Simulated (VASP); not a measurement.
# MgO (rocksalt type) (Fm-3m) in VASP: a series of runs, part 2 of 2

VASP 6.6.1. Earlier steps stand in the parts before.

### Step 3. Single point, r2SCAN (9.29 Å³/atom)

POSCAR reads:

```
MgO
1.0
    0.0000000000      2.1020659696      2.1020659696
    2.1020659696      0.0000000000      2.1020659696
    2.1020659696      2.1020659696      0.0000000000
Mg O
1 1
Direct
    0.0000000000      0.0000000000      0.0000000000
    0.5000000000      0.5000000000      0.5000000000
```

INCAR.step1 reads:

```
SYSTEM = MgO
ALGO = Normal
EDIFF = 1E-5
ENCUT = 660
GGA = PE
GGA_COMPAT = .FALSE.
ISMEAR = -1
LASPH = .TRUE.
LCHARG = .FALSE.
LREAL = .FALSE.
LWAVE = .TRUE.
NBANDS = 11
NELM = 120
PREC = Accurate
SIGMA = 0.05
```

INCAR.step2 reads:

```
SYSTEM = MgO
ALGO = Normal
EDIFF = 1E-6
ENCUT = 660
GGA_COMPAT = .FALSE.
ISIF = 2
ISMEAR = -1
ISTART = 1
LASPH = .TRUE.
LCHARG = .FALSE.
LMIXTAU = .TRUE.
LREAL = .FALSE.
LWAVE = .FALSE.
METAGGA = R2SCAN
NBANDS = 11
NELM = 120
PREC = Accurate
SIGMA = 0.05
```

KPOINTS reads:

```
k-points
0
G
  15 15 15
  0 0 0
```

Potentials or basis: VASP PAW PBE potentials, release 64 (Mg, O).

Launch:

```bash
$ cat potpaw_PBE.64/Mg/POTCAR potpaw_PBE.64/O/POTCAR > POTCAR
$ cp INCAR.step1 INCAR
$ mpirun -np 1 vasp_std > vasp.out
$ cp INCAR.step2 INCAR
$ mpirun -np 1 vasp_std > vasp.out
```

OUTCAR:

```text
SYSTEM = MgO
   EDIFF = 1E-6
   ENCUT = 660
   ISIF = 2
   ISMEAR = -1
   ISTART = 1
   LASPH = .TRUE.
   LREAL = .FALSE.
   METAGGA = R2SCAN
   NELM = 120
   PREC = Accurate

 ion  position               nearest neighbor table
   1  0.000  0.000  0.000-   2 2.10   2 2.10   2 2.10   2 2.10   2 2.10   2 2.10
   2  0.500  0.500  0.500-   1 2.10   1 2.10   1 2.10   1 2.10   1 2.10   1 2.10

  LATTYP: Found a face centered cubic cell.
 ALAT       =     4.2041319392

  Lattice vectors:

 A1 = (   0.0000000000,   2.1020659696,   2.1020659696)
 A2 = (   2.1020659696,   0.0000000000,   2.1020659696)
 A3 = (   2.1020659696,   2.1020659696,   0.0000000000)

Analysis of symmetry for initial positions (statically):
=====================================================================
 Subroutine PRICEL returns:
 Original cell was already a primitive cell.

 Routine SETGRP: Setting up the symmetry group for a
 face centered cubic supercell.

 Subroutine GETGRP returns: Found 48 space group operations
 (whereof 48 operations were pure point group operations)
 out of a pool of 48 trial point group operations.

The static configuration has the point symmetry O_h .

Analysis of symmetry for dynamics (positions and initial velocities):
=====================================================================
 Subroutine PRICEL returns:
 Original cell was already a primitive cell.

 Routine SETGRP: Setting up the symmetry group for a
 face centered cubic supercell.

 Subroutine GETGRP returns: Found 48 space group operations
 (whereof 48 operations were pure point group operations)
 out of a pool of 48 trial point group operations.

The dynamic configuration has the point symmetry O_h .

 Subroutine INISYM returns: Found 48 space group operations
 (whereof 48 operations are pure point group operations),
 and found     1 'primitive' translations

----------------------------------------------------------------------------------------

[... 119 lines left out ...]
   AEXX    =    0.0000 exact exchange contribution
   IVDW    =     0    specifies the selected vdW correction
   LEPSILON=     F    determine dielectric tensor
   LRPA    =     F    only Hartree local field effects (RPA)
 non-spin polarized calculation
  energy-cutoff  :      660.00
  volume of cell :       18.58
 maximum number of plane-waves:       728
 NGX is ok and might be reduce to    28

 number of electron       7.9999999 magnetization

 Free energy of the ion-electron system (eV)
  ---------------------------------------------------
  ext. energy  EPLUGINS =         0.00000000
  ---------------------------------------------------
  free energy    TOTEN  =       -16.16746622 eV

  energy without entropy =      -16.16746622  energy(sigma->0) =      -16.16746622

 E-fermi :   3.7637     XC(G=0): -11.6212

 val. band max:        2.8141891717   @ k =   0.0000   0.0000   0.0000
 cond. band min:       8.4805680670   @ k =   0.0000   0.0000   0.0000
 fundamental gap:      5.6663788953
 Fermi energy:         3.7637085100

 k-point     1 :       0.0000    0.0000    0.0000
  band No.  band energies     occupation
      1     -15.4126      2.00000
      2       2.8142      2.00000
      3       2.8142      2.00000
      4       2.8142      2.00000
      5       8.4806      0.00000
      6      19.6870      0.00000
      7      19.6870      0.00000
      8      19.6871      0.00000
      9      23.8507      0.00000
     10      25.6224      0.00000
     11      25.6224      0.00000
[... 309 lines left out ...]
 k-point    24 :       0.2000    0.1333    0.0000
  band No.  band energies     occupation
      1     -15.0201      2.00000
      2       1.1169      2.00000
      3       2.4138      2.00000
      4       2.4205      2.00000
      5      10.4801      0.00000
      6      16.5243      0.00000
      7      20.5604      0.00000
      8      20.6563      0.00000
      9      21.9880      0.00000
     10      26.2303      0.00000
     11      28.5891      0.00000

 [... further k-points ...]

------------------------ aborting loop because EDIFF is reached ----------------------------------------

  FORCE on cell =-STRESS in cart. coord.  units (eV):
  Direction    XX          YY          ZZ          XY          YZ          ZX
  --------------------------------------------------------------------------------------
  -------------------------------------------------------------------------------------
  Total       -0.1640168     -0.1640168     -0.1640168     -0.0000000     -0.0000000     -0.0000000
  in kB      -14.1458763    -14.1458763    -14.1458763     -0.0000000     -0.0000000     -0.0000000
  external PRESSURE =     -14.1458763 kB  Pullay stress =       0.0000000 kB

 VOLUME and BASIS-vectors are now :
 -----------------------------------------------------------------------------
  energy-cutoff  :      660.00
  volume of cell :       18.58
      direct lattice vectors                 reciprocal lattice vectors
     0.000000000  2.102065970  2.102065970    -0.237861231  0.237861231  0.237861231
     2.102065970  0.000000000  2.102065970     0.237861231 -0.237861231  0.237861231
     2.102065970  2.102065970  0.000000000     0.237861231  0.237861231 -0.237861231

 POSITION                                       TOTAL-FORCE (eV/Angst)
 -----------------------------------------------------------------------------------
      0.00000      0.00000      0.00000         0.000000      0.000000      0.000000
      2.10207      2.10207      2.10207        -0.000000     -0.000000     -0.000000
 -----------------------------------------------------------------------------------
    total drift:                                0.000000      0.000000      0.000000

  FREE ENERGIE OF THE ION-ELECTRON SYSTEM (eV)
  ---------------------------------------------------
  free  energy   TOTEN  =       -16.1674662185 eV

  energy  without entropy=      -16.1674662185  energy(sigma->0) =      -16.16746622
```

OUTCAR.step1:

```text
SYSTEM = MgO
   EDIFF = 1E-5
   ENCUT = 660
   GGA = PE
   ISMEAR = -1
   LASPH = .TRUE.
   LREAL = .FALSE.
[... 556 lines left out ...]
      0.00000      0.00000      0.00000         0.000000      0.000000      0.000000
      2.10207      2.10207      2.10207        -0.000000     -0.000000     -0.000000
 -----------------------------------------------------------------------------------
    total drift:                                0.000000      0.000000      0.000000

  FREE ENERGIE OF THE ION-ELECTRON SYSTEM (eV)
  ---------------------------------------------------
  free  energy   TOTEN  =       -11.9083863083 eV

  energy  without entropy=      -11.9083863083  energy(sigma->0) =      -11.90838631
```

Run time: 3 min. Hardware: 1 thread of Intel Xeon (Emerald Rapids), shared host; peak memory 0.19 GiB.

What came out:

```yaml
Free_energy: -16.1675 eV
Pressure: -1.4 GPa
Band_gap_on_the_k_mesh: 5.67 eV
```

Levels at points of the mesh, in eV from the valence-band top:
```tsv
k point	band 1	band 2	band 3	band 4	band 5	band 6	band 7	band 8
(0.00, 0.00, 0.00)	-18.23	0.00	0.00	0.00	5.67	16.87	16.87	16.87
```

Caveat: the PAW data sets were made with another functional, which shifts forces and pressure a little; an odd mesh through Γ misses points on the zone boundary, where band edges can lie.

### Step 4. Single point, r2SCAN (5.11 Å³/atom)

This run uses another cell than the first one, of 5.11 Å³/atom.

POSCAR reads:

```
MgO
1.0
    0.0000000000      1.7222673611      1.7222673611
    1.7222673611      0.0000000000      1.7222673611
    1.7222673611      1.7222673611      0.0000000000
Mg O
1 1
Direct
    0.0000000000      0.0000000000      0.0000000000
    0.5000000000      0.5000000000      0.5000000000
```

INCAR.step1 reads:

```
SYSTEM = MgO
PREC = Accurate
ENCUT = 660
ISMEAR = -1
SIGMA = 0.05
LREAL = .FALSE.
LASPH = .TRUE.
NELM = 120
NBANDS = 11
GGA = PE
ALGO = Normal
EDIFF = 1E-5
LWAVE = .TRUE.
LCHARG = .FALSE.
GGA_COMPAT = .FALSE.
```

INCAR.step2 reads:

```
SYSTEM = MgO
PREC = Accurate
ENCUT = 660
EDIFF = 1E-6
ISMEAR = -1
SIGMA = 0.05
LREAL = .FALSE.
LASPH = .TRUE.
NELM = 120
ALGO = Normal
ISIF = 2
LWAVE = .FALSE.
LCHARG = .FALSE.
METAGGA = R2SCAN
LMIXTAU = .TRUE.
NBANDS = 11
ISTART = 1
GGA_COMPAT = .FALSE.
```

KPOINTS reads:

```
regular mesh
0
G
  15 15 15
  0 0 0
```

Launch:

```bash
$ cat potpaw_PBE.64/Mg/POTCAR potpaw_PBE.64/O/POTCAR > POTCAR
$ cp INCAR.step1 INCAR
$ mpirun -np 1 vasp_std > vasp.out
$ cp INCAR.step2 INCAR
$ mpirun -np 1 vasp_std > vasp.out
```

Wall time 56 s (1 thread of Intel Xeon (Emerald Rapids), shared host); peak memory 0.15 GiB.

The run converged. Its results:

* Free energy: -10.8030 eV
* Pressure: 348.5 GPa
* Band gap on the k mesh: 9.96 eV (least direct gap 12.32 eV)

Levels at points of the mesh, in eV from the valence-band top:
```csv
k point,band 2,band 3,band 4,band 5,band 6,band 7
"(0.00, 0.00, 0.00)",0.00,0.00,0.00,14.41,20.08,20.08
```

Caveat: the cell stands under pressure; the PAW data sets were made with another functional, which shifts forces and pressure a little; an odd mesh through Γ misses points on the zone boundary, where band edges can lie.

### Step 5. Summary

| potentials or basis | cell | cutoff (eV) | gap on the mesh (eV) | pressure (GPa) |
| --- | --- | --- | --- | --- |
| VASP PAW PBE potentials, release 64 (Mg_sv, O) | a = 2.973 Å, angles 60.0°, 2 atoms | 920 | 5.70 | 0.5 |
| VASP PAW PBE potentials, release 64 (Mg, O) | a = 2.973 Å, angles 60.0°, 2 atoms | 660 | 5.67 | -1.4 |
| VASP PAW PBE potentials, release 64 (Mg, O) | a = 2.436 Å, angles 60.0°, 2 atoms | 660 | 9.96 | 348.5 |

Alike in all rows: task single point; level r2SCAN; no spin polarisation; k mesh 15 × 15 × 15; smearing fermi-dirac 0.05 eV.

Caveats: the PAW data sets were made with another functional, which shifts forces and pressure a little; an odd mesh through Γ misses points on the zone boundary, where band edges can lie; the cell stands under pressure (at least some runs).

Total energies depend on the potentials used, so only differences within one code and one set of settings carry meaning.
